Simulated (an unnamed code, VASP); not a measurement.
KI: VASP beside the unnamed code

Contents of POSCAR:

```
KI
1.0
    2.5468543751     -4.4108224298      0.0000000000
    2.5468543751      4.4108224298      0.0000000000
    0.0000000000      0.0000000000      8.9310148585
K I
2 2
Direct
    0.5000000000      0.5000000000      0.5000000000
    0.5000000000      0.5000000000      0.0000000000
    0.8333974866      0.1666025134      0.2500000000
    0.1666025134      0.8333974866      0.7500000000
```

Contents of INCAR.step1:

```
ALGO = Normal
EDIFF = 1E-4
ENCUT = 520
GGA = PE
ISMEAR = 0
LASPH = True
LCHARG = False
LREAL = False
LWAVE = True
NBANDS = 24
NELM = 100
PREC = Accurate
SIGMA = 0.01
```

The input INCAR.step2:

```
ALGO = Normal
EDIFF = 1E-6
ENCUT = 520
ISIF = 2
ISMEAR = 0
ISTART = 1
LASPH = True
LCHARG = True
LELF = True
LMIXTAU = True
LREAL = False
LVHAR = True
LWAVE = False
METAGGA = R2SCAN
NBANDS = 24
NELM = 100
PREC = Accurate
SIGMA = 0.01
```

The input KPOINTS:

```
k-points
0
Gamma
  6 6 4
```

Input for the unnamed code:

```yaml
crystal:
  lattice:
    - [2.5468543751, -4.4108224298, 0.0]
    - [2.5468543751, 4.4108224298, 0.0]
    - [0.0, 0.0, 8.9310148585]
  atoms:
    - { symbol: K, position: [0.5, 0.5, 0.5] }
    - { symbol: K, position: [0.5, 0.5, 0.0] }
    - { symbol: I, position: [0.8333974866, 0.1666025134, 0.25] }
    - { symbol: I, position: [0.1666025134, 0.8333974866, 0.75] }
kpoints:
  mp_grid: { grid: [6, 6, 4] }
  band_path:
    path:
      - [0.0, 0.0, 0.0]
      - [2.59995e-05, 0.4999934999, 0.0]
      - [-0.3332943339, 0.6666406668, 0.0]
      - [0.0, 0.0, 0.5]
      - [2.59995e-05, 0.4999934999, 0.5]
      - [-0.3332943339, 0.6666406668, 0.5]
    npoints: 1
hamiltonian:
  xc: r2scan
scf:
  occupations: { method: fixed }
  n_extra_bands: 5
output:
  forces: true
  stress: true
  eigenvalues: true
```

Change from the starting cell: hydrostatic strain +4.0%.

Alike in both runs: task single point; functional r2SCAN; k mesh 6 × 6 × 4; no spin polarisation.

|  | VASP | unnamed code |
| --- | --- | --- |
| version | VASP 6.6.1 | unnamed code |
| potentials or method | VASP PAW PBE potentials, release 64 (K_sv, I) | plane waves, PAW |
| plane-wave cutoff (eV) | 520 | 500 |
| occupations | gaussian, width 0.01 eV | fixed |
| valence electrons in the cell | 32 | 52 |

|  | VASP | unnamed code | unnamed code less VASP |
| --- | --- | --- | --- |
| gap on the k mesh at the Fermi level (eV) | 4.23 | 4.23 | +0.002 |
| pressure (GPa) | -1.1 | -1.1 | +0.01 |
| traceless stress, the component that is largest in VASP (GPa) | -0.09 | -0.09 | -0.001 |

VASP's potentials were made for PBE, not for r2SCAN. VASP's potentials hold 32 valence electrons a cell and the unnamed code's 52, so a difference there can come from the potentials and not from the codes.

Neither program's run includes spin-orbit coupling.

Cost of the runs:

- unnamed code: 19 s of wall time on 4 threads of an Arm Neoverse N1, started by `dft run input.yaml --threads 4 --pin off --max-ram 3686MiB --backend cpu --events-out ev --progress --plain --runs-dir out`.

Each run was timed once on a host shared with other jobs, which can slow it. A run may also have computed things that aren't shown. The unnamed code was a development build. These times show the scale of the cost.
